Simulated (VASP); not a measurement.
Write the native input for VASP 6.6.1 that does the following.

```
Task                   : single point
Functional             : PBEsol
Potentials or basis    : VASP PAW PBE potentials, release 64 (Co_sv)
Cutoff                 : 690 eV
k mesh                 : 6 × 6 × 6
Occupations            : gaussian, width 0.1 eV
Spin                   : no spin polarisation
Dipole correction      : no
Further INCAR settings : ALGO = Normal; EDIFF = 1e-06; NBANDS = 32
```

The structure of Co lies in POSCAR:

```
Co
1.0
    3.8470883069      0.0000000000      0.0000000000
   -1.9235441535      3.3316762044      0.0000000000
    0.0000000000      0.0000000000      2.3668861341
Co
3
Direct
    0.3333635528      0.0000000000      0.3333333333
    0.0000000000      0.3333635528      0.6666666667
    0.6666364472      0.6666364472      0.0000000000
```

This isn't the form of Co at room conditions, which is hcp.

The input as run:

INCAR

```
SYSTEM = Co
PREC = Accurate
ENCUT = 690
EDIFF = 1E-6
ISMEAR = 0
SIGMA = 0.1
LREAL = .FALSE.
LASPH = .TRUE.
NELM = 120
ALGO = Normal
ISIF = 2
LWAVE = .FALSE.
LCHARG = .TRUE.
GGA = PS
LELF = .TRUE.
LVHAR = .TRUE.
NBANDS = 32
GGA_COMPAT = .FALSE.
```

KPOINTS

```
Automatic mesh
0
G
  6 6 6
  0 0 0
```

Potentials or basis: VASP PAW PBE potentials, release 64 (Co_sv).

The run is started by

```sh
$ cat potpaw_PBE.64/Co_sv/POTCAR > POTCAR
$ mpirun -np 1 vasp_std > vasp.out
```

It gave:

The pressure is -1.2 GPa. The band gap on the k mesh is zero (an odd number of electrons rules out a gap without spin polarisation).

Caveat: the k points lie up to 0.44 Å⁻¹ apart, too coarse for converged energies and pressures of a metal; the PAW data sets were made with another functional, which shifts forces and pressure a little; the run has no spin polarisation.

Wall time 22 s on 1 thread of Intel(R) Xeon(R) Platinum 8488C (Sapphire Rapids) (shared host), peak memory 0.18 GiB.
